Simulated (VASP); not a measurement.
# Sb (R-3m) in VASP: a series of runs

Runs on Sb. Level: LDA. Tasks: relaxation of cell and atoms.

All numbers are computed with VASP 6.6.1; they aren't measurements. Logs are shortened: lines on timing, memory, paths and dates and some standing lists are left out, and cuts for length are marked.

## (1) The cell of the first run

Symmetry: R-3m, No. 166, trigonal system. Conventional cell: a = 4.294 Å, b = 4.294 Å, c = 10.994 Å, α = 90.00°, β = 90.00°, γ = 120.00°. Within 3.8 Å of Sb (site symmetry 3m) lie 6 Sb at 2.90 to 3.28 Å.

## (2) Relaxation of cell and atoms, LDA

INCAR reads:

```
SYSTEM = Sb
ALGO = Normal
EDIFF = 1E-7
EDIFFG = -0.002
ENCUT = 600
GGA = CA
IBRION = 2
ISIF = 3
ISMEAR = 0
LASPH = .TRUE.
LCHARG = .FALSE.
LREAL = .FALSE.
LWAVE = .FALSE.
NELM = 60
NSW = 100
PREC = Accurate
SIGMA = 0.01
```

KPOINTS reads:

```
k-points
0
G
  9 9 9
  0 0 0
```

POSCAR reads:

```
Sb
1.0
    2.1470233946      1.2395845348      3.6645496217
   -2.1470233946      1.2395845348      3.6645496217
    0.0000000000     -2.4791690696      3.6645496217
Sb
2
Direct
    0.2355262091      0.2355262091      0.2355262091
    0.7644737909      0.7644737909      0.7644737909
```

Potentials or basis: VASP PAW LDA potentials, release 64 (Sb).

On the command line:

```
$ cat potpaw_LDA.64/Sb/POTCAR > POTCAR
$ mpirun -np 1 vasp_std > vasp.out
```

OUTCAR:

```text
SYSTEM = Sb
   EDIFF = 1E-7
   EDIFFG = -0.002
   ENCUT = 600
   GGA = CA
   IBRION = 2
   ISIF = 3
   ISMEAR = 0
   LASPH = .TRUE.
   LREAL = .FALSE.
   NELM = 60
   NSW = 100
   PREC = Accurate

 ion  position               nearest neighbor table
   1  0.236  0.236  0.236-   2 2.90   2 2.90   2 2.90   2 3.28   2 3.28   2 3.28
   2  0.764  0.764  0.764-   1 2.90   1 2.90   1 2.90   1 3.28   1 3.28   1 3.28

  LATTYP: Found a trigonal (rhomboedric) cell.
 ALAT       =     4.4243873255
 COS(alpha) =     0.5290256343

  Lattice vectors:

 A1 = (   2.1470233946,   1.2395845348,   3.6645496217)
 A2 = (  -2.1470233946,   1.2395845348,   3.6645496217)
 A3 = (   0.0000000000,  -2.4791690696,   3.6645496217)

Analysis of symmetry for initial positions (statically):
=====================================================================
 Subroutine PRICEL returns:
 Original cell was already a primitive cell.

 Routine SETGRP: Setting up the symmetry group for a
 trigonal (rhombohedral) supercell.

 Subroutine GETGRP returns: Found 12 space group operations
 (whereof 12 operations were pure point group operations)
 out of a pool of 12 trial point group operations.

The static configuration has the point symmetry D_3d.

Analysis of symmetry for dynamics (positions and initial velocities):
=====================================================================
 Subroutine PRICEL returns:
 Original cell was already a primitive cell.

 Routine SETGRP: Setting up the symmetry group for a
 trigonal (rhombohedral) supercell.

 Subroutine GETGRP returns: Found 12 space group operations
 (whereof 12 operations were pure point group operations)
 out of a pool of 12 trial point group operations.

The dynamic configuration has the point symmetry D_3d.

 Subroutine INISYM returns: Found 12 space group operations
 (whereof 12 operations are pure point group operations),
 and found     1 'primitive' translations

----------------------------------------------------------------------------------------

                                     Primitive cell

  volume of cell :      58.5174

  direct lattice vectors                    reciprocal lattice vectors
     2.147023395  1.239584535  3.664549622     0.232880555  0.134453651  0.090961610
    -2.147023395  1.239584535  3.664549622    -0.232880555  0.134453651  0.090961610
     0.000000000 -2.479169070  3.664549622     0.000000000 -0.268907302  0.090961610

[... 94 lines left out ...]
   NELECT =      10.0000    total number of electrons
   NUPDOWN=      -1.0000    fix difference up-down
   EMIN   =  10.00;   EMAX   =-10.00  energy-range for DOS
   EFERMI =   0.00;   METHOD = LEGACY
   ISMEAR =     0;   SIGMA  =   0.01  broadening in eV -4-tet -1-fermi 0-gaus
   EFERMI_NEDOS =   21; number of points for ismear=-14 and -15
   IALGO  =     38    algorithm
   IMIX   =      4    mixing-type and parameters
     AMIX     =   0.40;   BMIX     =  1.00
     AMIX_MAG =   1.60;   BMIX_MAG =  1.00
  volume/ion in A,a.u.               =      29.26       197.45
  Fermi-wavevector in a.u.,A,eV,Ry     =   0.908476  1.716770 11.229266  0.825328
  Thomas-Fermi vector in A             =   2.032406
   LORBIT       =      0    0 simple, 1 ext, 2 COOP (PROOUT), +10 PAW based schemes
   GGA     = CA    functional components
   LHFCALC =     F    Hartree Fock is set to
   AEXX    =    0.0000 exact exchange contribution
   IVDW    =     0    specifies the selected vdW correction
   LEPSILON=     F    determine dielectric tensor
   LRPA    =     F    only Hartree local field effects (RPA)
 conjugate gradient relaxation of ions
 non-spin polarized calculation
 Gauss-broadening in eV      SIGMA  =   0.01
  energy-cutoff  :      600.00
  volume of cell :       58.52
 maximum number of plane-waves:      1976
   NGX = 17   NGY = 17   NGZ = 17

--------------------------------------- Ionic step        1  -------------------------------------------

 number of electron      10.0000000 magnetization

 Free energy of the ion-electron system (eV)
  ---------------------------------------------------
  ext. energy  EPLUGINS =         0.00000000
  ---------------------------------------------------
  free energy    TOTEN  =        -9.63196546 eV

  energy without entropy =       -9.63196175  energy(sigma->0) =       -9.63196360

------------------------ aborting loop because EDIFF is reached ----------------------------------------

  FORCE on cell =-STRESS in cart. coord.  units (eV):
  Direction    XX          YY          ZZ          XY          YZ          ZX
  --------------------------------------------------------------------------------------
  -------------------------------------------------------------------------------------
  Total        0.1398955      0.1398955      0.0921786     -0.0000000      0.0000000     -0.0000000
  in kB        3.8302705      3.8302705      2.5238056     -0.0000000      0.0000000     -0.0000000
  external PRESSURE =       3.3947822 kB  Pullay stress =       0.0000000 kB
[... 131 lines left out ...]
--------------------------------------- Ionic step        5  -------------------------------------------

 number of electron      10.0000000 magnetization

 Free energy of the ion-electron system (eV)
  ---------------------------------------------------
  ext. energy  EPLUGINS =         0.00000000
  ---------------------------------------------------
  free energy    TOTEN  =        -9.63244207 eV

  energy without entropy =       -9.63243962  energy(sigma->0) =       -9.63244085

 E-fermi :   7.4372     XC(G=0):  -9.8453

 val. band max:        7.4181463617   @ k =   0.3333   0.1111   0.1111
 cond. band min:       7.4562665335   @ k =   0.4444  -0.0000   0.0000
 fundamental gap:      0.0381201718
 Fermi energy:         7.4372065337

 k-point     1 :       0.0000    0.0000    0.0000
  band No.  band energies     occupation
      1      -5.4126      2.00000
      2       2.7563      2.00000
      3       5.4778      2.00000
      4       5.6134      2.00000
      5       5.6134      2.00000
      6       9.7895      0.00000
      7      10.2844      0.00000
      8      10.2844      0.00000
      9      12.4004      0.00000
[... 265 lines left out ...]
 k-point    24 :       0.4444    0.4444    0.0000
  band No.  band energies     occupation
      1      -3.1111      2.00000
      2      -0.3893      2.00000
      3       2.0135      2.00000
      4       3.7027      2.00000
      5       3.7246      2.00000
      6       9.0759      0.00000
      7      12.4601      0.00000
      8      12.8674      0.00000
      9      14.1605      0.00000

 [... further k-points ...]
[... 5 lines left out ...]
  --------------------------------------------------------------------------------------
  -------------------------------------------------------------------------------------
  Total        0.0028927      0.0028927     -0.0020643     -0.0000000      0.0000000      0.0000000
  in kB        0.0789407      0.0789407     -0.0563353     -0.0000000      0.0000000      0.0000000
  external PRESSURE =       0.0338487 kB  Pullay stress =       0.0000000 kB
[... 17 lines left out ...]
  FREE ENERGIE OF THE ION-ELECTRON SYSTEM (eV)
  ---------------------------------------------------
  free  energy   TOTEN  =        -9.6324420745 eV

  energy  without entropy=       -9.6324396188  energy(sigma->0) =       -9.63244085

 reached required accuracy - stopping structural energy minimisation
```

OSZICAR:

```text
N       E                     dE             d eps       ncg     rms          rms(c)
DAV:   1     0.438493470606E+02    0.43849E+02   -0.39307E+03  1530   0.976E+02
DAV:   2    -0.770539711798E+01   -0.51555E+02   -0.50497E+02  2218   0.136E+02
DAV:   3    -0.963785166245E+01   -0.19325E+01   -0.19246E+01  1838   0.320E+01
DAV:   4    -0.965680372427E+01   -0.18952E-01   -0.18944E-01  1858   0.357E+00
[... 31 lines left out ...]
DAV:   1    -0.963247107214E+01   -0.69482E-04   -0.71094E-03  1598   0.502E-01    0.275E-02
DAV:   2    -0.963245900140E+01    0.12071E-04   -0.19236E-04  1625   0.112E-01    0.190E-02
DAV:   3    -0.963244234920E+01    0.16652E-04   -0.37835E-05  1693   0.348E-02    0.340E-03
DAV:   4    -0.963244213456E+01    0.21464E-06   -0.10905E-06  1864   0.806E-03    0.389E-03
DAV:   5    -0.963244207447E+01    0.60092E-07   -0.82219E-08   875   0.203E-03
   5 F= -.96324421E+01 E0= -.96324408E+01  d E =-.730705E-04
```

CONTCAR:

```text
Sb
   1.00000000000000
     2.1513914931754985    1.2421064576882359    3.6617055954790581
    -2.1513914931754985    1.2421064576882359    3.6617055954790581
    -0.0000000000000000   -2.4842129153764718    3.6617055954790581
  Sb
     2
Direct
     0.2359245901432959    0.2359245901432959    0.2359245901432959
     0.7640754098567040    0.7640754098567040    0.7640754098567040

  0.00000000E+00  0.00000000E+00  0.00000000E+00
  0.00000000E+00  0.00000000E+00  0.00000000E+00
```

It took 62 s on 1 thread of AMD EPYC 9R45 (Zen 5), shared host; peak memory 0.17 GiB.

Results:

| Property | Result |
| --- | --- |
| Free energy | -9.6324 eV |
| Relaxed volume | 29.36 Å³/atom |
| Relaxed cell | a = 4.425 Å, b = 4.425 Å, c = 4.425 Å, α = 58.18°, β = 58.18°, γ = 58.18° |
| Space group after relaxing (to 0.1 Å) | R-3m (No. 166) |
| Energy gained by relaxing | 0.2 meV/atom |
| Ionic steps | 5 |
| Pressure after relaxing | 0.0 GPa |

The path:
```
step  energy change (eV)  largest force (eV/Å)  pressure (GPa)  volume (Å³)
   1              0.0000                0.0524            0.34        58.52
   2             -0.0002                0.0109           -0.30        59.04
   3             -0.0004                0.0156           -0.03        58.82
   4             -0.0004                0.0114           -0.02        58.79
   5             -0.0005                0.0006            0.00        58.71
```

Final structure:
```yaml
crystal:
  lattice:
    - [2.15139, 1.24211, 3.66171]
    - [-2.15139, 1.24211, 3.66171]
    - [0.00000, -2.48421, 3.66171]
  atoms:
    - { symbol: Sb, position: [0.23592, 0.23592, 0.23592] }
    - { symbol: Sb, position: [0.76408, 0.76408, 0.76408] }
```

Caveat: spin-orbit coupling is left out, which moves the levels of the heavy elements.

## (3) Relaxation of cell and atoms, LDA

This run uses another cell than the first one, of 29.99 Å³/atom.

INCAR reads:

```
SYSTEM = Sb
PREC     = Accurate       ! precision mode
ENCUT    = 600            ! plane-wave cutoff, eV
EDIFF    = 1E-7           ! SCF threshold, eV
ISMEAR   = 0              ! smearing method
SIGMA    = 0.1            ! smearing width, eV
LREAL    = .FALSE.        ! projectors in reciprocal space
LASPH    = .TRUE.         ! aspherical terms in the spheres
NELM     = 60             ! most SCF steps
ALGO     = Normal         ! electronic algorithm
ISIF     = 3              ! what is computed and relaxed
LWAVE    = .FALSE.        ! write WAVECAR
LCHARG   = .FALSE.        ! write CHGCAR
IBRION   = 2              ! ionic algorithm
NSW      = 100            ! ionic steps
EDIFFG   = -0.002         ! ionic threshold
```

KPOINTS reads:

```
regular mesh
0
G
  9 9 9
  0 0 0
```

POSCAR reads:

```
Sb
1.0
    2.1506000000      1.2416494900      3.7440000000
   -2.1506000000      1.2416494900      3.7440000000
    0.0000000000     -2.4832989800      3.7440000000
Sb
2
Direct
    0.2336400000      0.2336400000      0.2336400000
    0.7663600000      0.7663600000      0.7663600000
```

Potentials or basis: VASP PAW LDA potentials, release 64 (Sb).

On the command line:

```
$ cat potpaw_LDA.64/Sb/POTCAR > POTCAR
$ mpirun -np 1 vasp_std > vasp.out
```

It took 1.9 min on 1 thread of AMD EPYC 9R45 (Zen 5), shared host; peak memory 0.17 GiB.

Results (log left out):

```
Free energy                           : -9.6335 eV
Relaxed volume                        : 29.29 Å³/atom
Relaxed cell                          : a = 4.420 Å, b = 4.420 Å, c = 4.420 Å, α = 58.22°, β = 58.22°, γ = 58.22°
Space group after relaxing (to 0.1 Å) : R-3m (No. 166)
Energy gained by relaxing             : 3.6 meV/atom
Ionic steps                           : 11
Pressure after relaxing               : 0.0 GPa
```

Step by step:
```tsv
step	energy change (eV)	largest force (eV/Å)	pressure (GPa)	volume (Å³)
1	0.0000	0.1191	-0.53	59.99
2	-0.0031	0.1413	0.14	59.13
3	-0.0034	0.1511	0.44	58.77
4	-0.0055	0.0926	0.29	58.69
5	-0.0071	0.0002	0.05	58.55
6	-0.0071	0.0079	0.03	58.54
7	-0.0071	0.0108	0.02	58.54
8	-0.0071	0.0086	0.00	58.56
9	-0.0071	0.0043	-0.03	58.60
10	-0.0071	0.0026	0.02	58.56
11	-0.0071	0.0002	0.00	58.58
```

Final structure:
```xyz
2
Lattice="2.1504 1.2415 3.6568 -2.1504 1.2415 3.6568 0.0000 -2.4830 3.6568" Properties=species:S:1:pos:R:3 pbc="T T T"
Sb    0.0000    0.0000    2.5909
Sb    0.0000    0.0000    8.3796
```

Levels at points of the mesh, in eV from the Fermi level:
| k point | band 2 | band 3 | band 4 | band 5 | band 6 | band 7 | band 8 | band 9 |
| --- | --- | --- | --- | --- | --- | --- | --- | --- |
| (0.00, 0.00, 0.00) | -4.68 | -1.97 | -1.83 | -1.83 | 2.37 | 2.85 | 2.85 | 4.95 |

Caveat: spin-orbit coupling is left out, which moves the levels of the heavy elements.

## (4) Relaxation of cell and atoms, LDA

INCAR reads:

```
ALGO = Normal
EDIFF = 1E-6
EDIFFG = -0.001
ENCUT = 600
IBRION = 2
ISIF = 3
ISMEAR = 0
LASPH = True
LCHARG = False
LREAL = False
LWAVE = False
NELM = 80
NSW = 80
PREC = Accurate
SIGMA = 0.01
```

KPOINTS reads:

```
k-points
0
Gamma
  10 10 10
```

POSCAR reads:

```
Sb
1.0
    2.1482961848      1.2403193806      3.6657828750
   -2.1482961848      1.2403193806      3.6657828750
    0.0000000000     -2.4806387611      3.6657828750
Sb
2
Direct
    0.2353675148      0.2353675148      0.2353675148
    0.7646324852      0.7646324852      0.7646324852
```

On the command line:

```
$ cat potpaw_LDA.64/Sb/POTCAR > POTCAR
$ mpirun -np 1 vasp_std > vasp.out
```

Wall time 2.2 min (1 thread of AMD EPYC 9R45 (Zen 5), shared host); peak memory 0.19 GiB.

It converged, with:

```yaml
Free_energy: -9.6311 eV
Relaxed_volume: 29.29 Å³/atom
Relaxed_cell: a = 4.419 Å, b = 4.419 Å, c = 4.419 Å, α = 58.27°, β = 58.27°, γ = 58.27°
Space_group_after_relaxing_to_0.1_Å: R-3m (No. 166)
Energy_gained_by_relaxing: 0.4 meV/atom
Ionic_steps: 16
Pressure_after_relaxing: 0.0 GPa
Band_gap_on_the_k_mesh: zero (bands 5 and 6 overlap by 0.10 eV)
```

The path:
| step | energy change (eV) | largest force (eV/Å) | pressure (GPa) | volume (Å³) |
| --- | --- | --- | --- | --- |
| 1 | 0.0000 | 0.0781 | 0.23 | 58.61 |
| 2 | -0.0003 | 0.0145 | -0.25 | 58.97 |
| 3 | -0.0004 | 0.0333 | -0.12 | 58.86 |
| 4 | -0.0006 | 0.0195 | -0.07 | 58.76 |
| 5 | -0.0007 | 0.0019 | 0.00 | 58.61 |
| 6 | -0.0007 | 0.0028 | -0.01 | 58.60 |
| 7 | -0.0007 | 0.0051 | -0.01 | 58.58 |
| 8 | -0.0007 | 0.0009 | 0.04 | 58.55 |
| 9 | -0.0007 | 0.0016 | 0.04 | 58.55 |
| 10 | -0.0007 | 0.0001 | -0.01 | 58.59 |
| 11 | -0.0007 | 0.0007 | -0.01 | 58.58 |
| 12 | -0.0007 | 0.0008 | 0.00 | 58.57 |
| 13 | -0.0007 | 0.0005 | 0.01 | 58.57 |
| 14 | -0.0007 | 0.0005 | 0.01 | 58.58 |
| 15 | -0.0007 | 0.0004 | 0.01 | 58.58 |
| 16 | -0.0007 | 0.0003 | 0.00 | 58.58 |

Final structure:
```
Sb
1.0
     2.15123    1.24201    3.65431
    -2.15123    1.24201    3.65431
     0.00000   -2.48402    3.65431
Sb
2
Direct
  0.23620 0.23620 0.23620
  0.76380 0.76380 0.76380
```

Levels at points of the mesh, in eV from the Fermi level:
```tsv
k point	band 1	band 2	band 3	band 4	band 5	band 6	band 7	band 8	band 9
(0.00, 0.00, 0.00)	-12.80	-4.61	-1.89	-1.77	-1.77	2.44	2.92	2.92	5.01
(0.50, 0.00, 0.00)	-10.34	-9.73	-1.68	-1.49	-0.23	-0.09	0.31	0.35	7.96
(0.50, 0.50, 0.00)	-10.34	-7.85	-5.57	-3.74	-3.70	1.67	5.19	5.59	7.29
(0.50, 0.50, 0.50)	-11.00	-9.16	-1.18	-1.18	-0.40	0.01	0.01	1.03	7.41
```

Caveat: spin-orbit coupling is left out, which moves the levels of the heavy elements.

## (5) Summary

| cell | k mesh | smearing | pressure (GPa) | relaxed volume (Å³/atom) |
| --- | --- | --- | --- | --- |
| relaxed from a = 4.424 Å, angles 58.1°, 2 atoms, atomic positions A | 9 × 9 × 9 | gaussian 0.01 eV | 0.0 | 29.36 |
| relaxed from a = 4.493 Å, angles 57.2°, 2 atoms, atomic positions B | 9 × 9 × 9 | gaussian 0.1 eV | 0.0 | 29.29 |
| relaxed from a = 4.426 Å, angles 58.1°, 2 atoms, atomic positions C | 10 × 10 × 10 | gaussian 0.01 eV | 0.0 | 29.29 |

Alike in all rows: task relaxation of cell and atoms; level LDA; potentials or basis VASP PAW LDA potentials, release 64 (Sb); no spin polarisation; cutoff (eV) 600.

Caveats: spin-orbit coupling is left out, which moves the levels of the heavy elements.

Total energies depend on the potentials used, so only differences within one code and one set of settings carry meaning.

The gap in the log of VASP goes by the Fermi energy; the results here count the filled bands.